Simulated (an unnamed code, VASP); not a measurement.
One calculation of Ti3W2, two programs

```
CELL_PARAMETERS angstrom
4.17837 0.00000 0.00000
-2.08919 3.61858 0.00000
0.00000 0.00000 5.15348
ATOMIC_POSITIONS crystal
Ti 0.00000 0.00000 0.00000
Ti 0.33333 0.66667 0.64683
Ti 0.66667 0.33333 0.35317
W 0.33333 0.66667 0.16613
W 0.66667 0.33333 0.83387
```

Change from the starting cell: species swapped into the Al3Pt2 type (P-3m1, No. 164).

Alike in both runs: task relaxation of cell and atoms; functional PBE; k mesh 6 × 6 × 4; occupations gaussian, width 0.1 eV; no spin polarisation.

```csv
,VASP,unnamed code
version,VASP 6.6.1,unnamed code
potentials or method,"VASP PAW PBE potentials, release 64 (Ti_sv, W_sv), cutoff 600 eV","scalar-relativistic, plane waves, PAW"
valence electrons in the cell,64,64
```

The unnamed code gave:

```
gap on the k mesh at the Fermi level, each at its own relaxed structure (eV)  : none
relaxed volume (Å³/atom)                                                      : 18.70
relaxed length of the cell vector where the two differ most in proportion (Å) : 5.114
```

Which values does VASP return?

gap on the k mesh at the Fermi level, each at its own relaxed structure (eV): none; relaxed volume (Å³/atom): 18.71; relaxed length of the cell vector where the two differ most in proportion (Å): 5.124.

A gap of «none» marks a metal or a gap that the smearing closes.

Neither program's run includes spin-orbit coupling. Noted on VASP's run: the volume moved by over 15 %.

Time and hardware:

|  | VASP | unnamed code |
| --- | --- | --- |
| wall time | not given | 65 s |
| run on | 1 core | 1 thread |
| processor | Intel Xeon 6975P-C (Granite Rapids) | Intel Xeon at 2.7 GHz |
| launch command | `mpirun -np 1 vasp_std > vasp.out` | `dft run input.yaml --threads 1 --pin off --max-ram 2560MiB --backend cpu --events-out ev --progress --plain --runs-dir out` |

Each time is that of a single run on a shared host, so it is rough. The unnamed code's time covers its whole relaxation, of 10 steps. The unnamed code was a development build. These times show the scale of the cost.
